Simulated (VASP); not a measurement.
Input of a VASP 6.6.1 run:

File INCAR:

```
ALGO     = Normal         # electronic algorithm
EDIFF    = 1E-7           # SCF threshold, eV
EDIFFG   = -0.01          # ionic threshold
ENCUT    = 600            # plane-wave cutoff, eV
GGA      = PE             # functional
IBRION   = 2              # ionic algorithm
ISIF     = 3              # what is computed and relaxed
ISMEAR   = 0              # smearing method
LASPH    = T              # aspherical terms in the spheres
LCHARG   = F              # write CHGCAR
LREAL    = F              # projectors in reciprocal space
LWAVE    = F              # write WAVECAR
NELM     = 100            # most SCF steps
NSW      = 100            # ionic steps
PREC     = Accurate       # precision mode
SIGMA    = 0.1            # smearing width, eV
```

KPOINTS

```
k-points
0
Gamma
  10 10 10
```

The input POSCAR:

```
In2GeO6
1.0
    0.0000000000      3.6942157038      3.6942157038
    3.6942157038      0.0000000000      3.6942157038
    3.6942157038      3.6942157038      0.0000000000
In Ge O
2 1 6
Direct
    0.2500000000      0.2500000000      0.2500000000
    0.7500000000      0.7500000000      0.7500000000
    0.0000000000      0.0000000000      0.0000000000
    0.7502405136      0.2497594864      0.2497594864
    0.2497594864      0.7502405136      0.2497594864
    0.2497594864      0.7502405136      0.7502405136
    0.7502405136      0.2497594864      0.7502405136
    0.2497594864      0.2497594864      0.7502405136
    0.7502405136      0.7502405136      0.2497594864
```

Potentials or basis: VASP PAW PBE potentials, release 64 (In_d, Ge_d, O).

The run is started by

```console
$ cat potpaw_PBE.64/In_d/POTCAR potpaw_PBE.64/Ge_d/POTCAR potpaw_PBE.64/O/POTCAR > POTCAR
$ mpirun -np 1 vasp_std > vasp.out
```

(1) What does it give for the relaxed volume?

(2) What does it give for the relaxed cell?

(3) Predict the band gap on the k mesh.

## Answers

(1) 11.23 Å³/atom.

(2) a = 5.229 Å, b = 5.229 Å, c = 5.229 Å, α = 60.00°, β = 60.00°, γ = 60.00°.

(3) zero (bands 38 and 39 overlap by 0.28 eV).

Caveat: spin-orbit coupling is left out, which moves the levels of the heavy elements.

Run time: the PBE cell relaxation behind this (9 atoms in its input) took 23 min of wall time on one MPI rank of Intel Xeon 6975P-C (Granite Rapids). The host was shared with other jobs.
